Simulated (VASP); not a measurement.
# Al3Te3H2 (Pm-3m) in VASP: relaxation of cell and atoms with PBE

Aim: the relaxation of cell and atoms of Al3Te3H2 with PBE.

Everything below comes from runs of VASP 6.6.1. Logs are shortened: lines on timing, memory, paths and dates and some standing lists are left out, and cuts for length are marked.

## (1) The cell of the first run

The structure is cubic, space group Pm-3m (No. 221). Conventional cell: a = 4.832 Å, b = 4.832 Å, c = 4.832 Å, α = 90.00°, β = 90.00°, γ = 90.00°. Within 3.2 Å of Al (site symmetry 4/mmm) lie 4 Te at 2.42 Å and 2 H at 2.42 Å. Within 3.2 Å of Te (site symmetry 4/mmm) lie 4 Al at 2.42 Å and 2 H at 2.42 Å. H (site symmetry m-3m) has 6 Te at 2.42 Å within 3.2 Å. H (site symmetry m-3m) has 6 Al at 2.42 Å within 3.2 Å.

The cell was generated, and may not be a known phase.

## (2) Relaxation of cell and atoms, PBE

INCAR

```
SYSTEM = Al3Te3H2
PREC = Accurate
ENCUT = 500
EDIFF = 1E-7
ISMEAR = 0
SIGMA = 0.1
LREAL = .False.
LASPH = .True.
NELM = 120
ALGO = Normal
ISIF = 3
LWAVE = .False.
LCHARG = .False.
GGA = PE
IBRION = 2
NSW = 90
EDIFFG = -0.04
GGA_COMPAT = .False.
NELMIN = 4
```

KPOINTS

```
regular mesh
0
Gamma
  4 4 4
  0 0 0
```

POSCAR

```
Al3Te3H2
1.0
    4.8316883200      0.0000000000      0.0000000000
    0.0000000000      4.8316883200      0.0000000000
    0.0000000000      0.0000000000      4.8316883200
Al Te H
3 3 2
Direct
    0.0000000000      0.5000000000      0.5000000000
    0.5000000000      0.0000000000      0.5000000000
    0.5000000000      0.5000000000      0.0000000000
    0.5000000000      0.0000000000      0.0000000000
    0.0000000000      0.5000000000      0.0000000000
    0.0000000000      0.0000000000      0.5000000000
    0.0000000000      0.0000000000      0.0000000000
    0.5000000000      0.5000000000      0.5000000000
```

Potentials or basis: VASP PAW PBE potentials, release 64 (Al, Te, H).

The run is started by

```
cat potpaw_PBE.64/Al/POTCAR potpaw_PBE.64/Te/POTCAR potpaw_PBE.64/H/POTCAR > POTCAR
mpirun -np 1 vasp_std > vasp.out
```

OUTCAR:

```text
SYSTEM = Al3Te3H2
   PREC = Accurate
   ENCUT = 500
   EDIFF = 1E-7
   ISMEAR = 0
   LREAL = .False.
   LASPH = .True.
   NELM = 120
   ISIF = 3
   GGA = PE
   IBRION = 2
   NSW = 90
   EDIFFG = -0.04
   NELMIN = 4

 ion  position               nearest neighbor table
   1  0.000  0.500  0.500-   5 2.42   6 2.42   5 2.42   6 2.42
   2  0.500  0.000  0.500-   4 2.42   6 2.42   4 2.42   6 2.42
   3  0.500  0.500  0.000-   4 2.42   5 2.42   4 2.42   5 2.42
   4  0.500  0.000  0.000-   2 2.42   3 2.42   2 2.42   3 2.42   5 3.42   6 3.42   6 3.42   5 3.42
                             5 3.42   6 3.42   6 3.42   5 3.42
   5  0.000  0.500  0.000-   1 2.42   3 2.42   1 2.42   3 2.42   4 3.42   6 3.42   4 3.42   6 3.42
                             6 3.42   6 3.42   4 3.42   4 3.42
   6  0.000  0.000  0.500-   1 2.42   2 2.42   1 2.42   2 2.42   4 3.42   5 3.42   4 3.42   5 3.42
                             5 3.42   5 3.42   4 3.42   4 3.42
   7  0.000  0.000  0.000-
   8  0.500  0.500  0.500-

  LATTYP: Found a simple cubic cell.
 ALAT       =     4.8316883200

  Lattice vectors:

 A1 = (   4.8316883200,   0.0000000000,   0.0000000000)
 A2 = (   0.0000000000,   4.8316883200,   0.0000000000)
 A3 = (   0.0000000000,   0.0000000000,   4.8316883200)

Analysis of symmetry for initial positions (statically):
=====================================================================
 Subroutine PRICEL returns:
 Original cell was already a primitive cell.

 Routine SETGRP: Setting up the symmetry group for a
 simple cubic supercell.

 Subroutine GETGRP returns: Found 48 space group operations
 (whereof 48 operations were pure point group operations)
 out of a pool of 48 trial point group operations.

The static configuration has the point symmetry O_h .

Analysis of symmetry for dynamics (positions and initial velocities):
=====================================================================
 Subroutine PRICEL returns:
 Original cell was already a primitive cell.

 Routine SETGRP: Setting up the symmetry group for a
 simple cubic supercell.

 Subroutine GETGRP returns: Found 48 space group operations
 (whereof 48 operations were pure point group operations)
 out of a pool of 48 trial point group operations.

The dynamic configuration has the point symmetry O_h .

 Subroutine INISYM returns: Found 48 space group operations
 (whereof 48 operations are pure point group operations),
 and found     1 'primitive' translations

----------------------------------------------------------------------------------------

                                     Primitive cell

  volume of cell :     112.7968

  direct lattice vectors                    reciprocal lattice vectors
[... 61 lines left out ...]
  0.500000  0.500000  0.000000      3.000000
  0.250000  0.250000  0.250000      8.000000
  0.500000  0.250000  0.250000     12.000000
  0.500000  0.500000  0.250000      6.000000
  0.500000  0.500000  0.500000      1.000000
   k-points           NKPTS =     10   k-points in BZ     NKDIM =     10   number of bands    NBANDS=     19
   number of dos      NEDOS =    301   number of ions     NIONS =      8
   total plane-waves  NPLWV =  46656
   dimension x,y,z NGX =    36 NGY =   36 NGZ =   36
   dimension x,y,z NGXF=    72 NGYF=   72 NGZF=   72
   ions per type =               3   3   2
   NGX,Y,Z   is equivalent  to a cutoff of  12.39, 12.39, 12.39 a.u.
   NGXF,Y,Z  is equivalent  to a cutoff of  24.77, 24.77, 24.77 a.u.
 SYSTEM =  Al3Te3H2
   PREC   = accura    normal or accurate (medium, high low for compatibility)
   ISTART =      0    job   : 0-new  1-cont  2-samecut
   ICHARG =      2    charge: 1-file 2-atom 10-const
   ISPIN  =      1    spin polarized calculation?
   LNONCOLLINEAR =      F non collinear calculations
   LSORBIT =      F    spin-orbit coupling
   LASPH  =      T    aspherical Exc in radial PAW
   ENCUT  =  500.0 eV  36.75 Ry    6.06 a.u.   8.81  8.81  8.81*2*pi/ulx,y,z
   NELM   =    120;   NELMIN=  4; NELMDL= -5     # of ELM steps
   EDIFF  = 0.1E-06   stopping-criterion for ELM
   LREAL  =      F    real-space projection
   EDIFFG = -.4E-01   stopping-criterion for IOM
   NSW    =     90    number of steps for IOM
   IBRION =      2    ionic relax: 0-MD 1-quasi-New 2-CG
   NFREE  =      1    steps in history (QN), initial steepest desc. (CG)
   ISIF   =      3    stress and relaxation
   ISYM   =      2    0-nonsym 1-usesym 2-fastsym
   POTIM  = 0.5000    time-step for ionic-motion
   TEBEG  =    0.0;   TEEND  =   0.0 temperature during run
   PSTRESS=    0.0 pullay stress
   NELECT =      29.0000    total number of electrons
   NUPDOWN=      -1.0000    fix difference up-down
   EMIN   =  10.00;   EMAX   =-10.00  energy-range for DOS
   EFERMI =   0.00;   METHOD = LEGACY
   ISMEAR =     0;   SIGMA  =   0.10  broadening in eV -4-tet -1-fermi 0-gaus
   EFERMI_NEDOS =   21; number of points for ismear=-14 and -15
   IALGO  =     38    algorithm
   IMIX   =      4    mixing-type and parameters
     AMIX     =   0.40;   BMIX     =  1.00
     AMIX_MAG =   1.60;   BMIX_MAG =  1.00
  volume/ion in A,a.u.               =      14.10        95.15
  Fermi-wavevector in a.u.,A,eV,Ry     =   1.040979  1.967165 14.743777  1.083637
  Thomas-Fermi vector in A             =   2.175579
   LORBIT       =      0    0 simple, 1 ext, 2 COOP (PROOUT), +10 PAW based schemes
   GGA     = PE    functional components
   LHFCALC =     F    Hartree Fock is set to
   AEXX    =    0.0000 exact exchange contribution
   IVDW    =     0    specifies the selected vdW correction
   LEPSILON=     F    determine dielectric tensor
   LRPA    =     F    only Hartree local field effects (RPA)
 conjugate gradient relaxation of ions
 non-spin polarized calculation
 Gauss-broadening in eV      SIGMA  =   0.10
  energy-cutoff  :      500.00
  volume of cell :      112.80
 maximum number of plane-waves:      2897
 NGX is ok and might be reduce to    36

--------------------------------------- Ionic step        1  -------------------------------------------

 number of electron      29.0000002 magnetization

 Free energy of the ion-electron system (eV)
  ---------------------------------------------------
  ext. energy  EPLUGINS =         0.00000000
  ---------------------------------------------------
  free energy    TOTEN  =       -17.63877287 eV

  energy without entropy =      -17.59391949  energy(sigma->0) =      -17.61634618

 E-fermi :  11.2683     XC(G=0): -10.9975

 val. band max:       11.2586131845   @ k =   0.2500   0.2500   0.2500
 cond. band min:      11.2702759501   @ k =   0.5000   0.2500   0.2500
 fundamental gap:      0.0116627655
 Fermi energy:        11.2682513028
[... 570 lines left out ...]
--------------------------------------- Ionic step        4  -------------------------------------------

 number of electron      28.9999988 magnetization

 Free energy of the ion-electron system (eV)
  ---------------------------------------------------
  ext. energy  EPLUGINS =         0.00000000
  ---------------------------------------------------
  free energy    TOTEN  =       -23.86527920 eV

  energy without entropy =      -23.84499286  energy(sigma->0) =      -23.85513603

 E-fermi :   5.5417     XC(G=0):  -9.1563

 val. band max:        5.5133515751   @ k =   0.5000   0.5000   0.0000
 cond. band min:       5.6941742869   @ k =   0.2500   0.2500   0.0000
 fundamental gap:      0.1808227118
 Fermi energy:         5.5416518845
[... 253 lines left out ...]
  FREE ENERGIE OF THE ION-ELECTRON SYSTEM (eV)
  ---------------------------------------------------
  free  energy   TOTEN  =       -23.8652792004 eV

  energy  without entropy=      -23.8449928596  energy(sigma->0) =      -23.85513603

 reached required accuracy - stopping structural energy minimisation
```

Wall time 3.1 min (1 thread of Intel Xeon 8481C, shared host); peak memory 0.21 GiB.

Results:

- Free energy: -23.8653 eV
- Relaxed volume: 21.89 Å³/atom
- Relaxed cell: a = 5.594 Å, b = 5.594 Å, c = 5.594 Å, α = 90.00°, β = 90.00°, γ = 90.00°
- Space group after relaxing (to 0.1 Å): Pm-3m (No. 221)
- Energy gained by relaxing: 778.3 meV/atom
- Ionic steps: 4
- Pressure after relaxing: 0.0 GPa
- Band gap on the k mesh: zero (an odd number of electrons rules out a gap without spin polarisation)

The path:
```tsv
step	energy change (eV)	largest force (eV/Å)	pressure (GPa)	volume (Å³)
1	0.0000	0.0000	45.99	112.80
2	-6.0254	0.0000	-3.45	192.61
3	-6.2218	0.0000	0.62	172.38
4	-6.2265	0.0000	-0.05	175.09
```

Final structure:
```
Al Te H
1.0
     5.59441    0.00000    0.00000
     0.00000    5.59441    0.00000
     0.00000    0.00000    5.59441
Al Te H
3 3 2
Direct
  0.00000 0.50000 0.50000
  0.50000 0.00000 0.50000
  0.50000 0.50000 0.00000
  0.50000 0.00000 0.00000
  0.00000 0.50000 0.00000
  0.00000 0.00000 0.50000
  0.00000 0.00000 0.00000
  0.50000 0.50000 0.50000
```

Caveat: the volume moved by over 15 % at a fixed basis, so the end points are rough; spin-orbit coupling is left out, which moves the levels of the heavy elements; an odd number of electrons without spin polarisation forces a metal; a magnetic or distorted state may lie lower.

The gap in the log of VASP goes by the Fermi energy; the results here count the filled bands.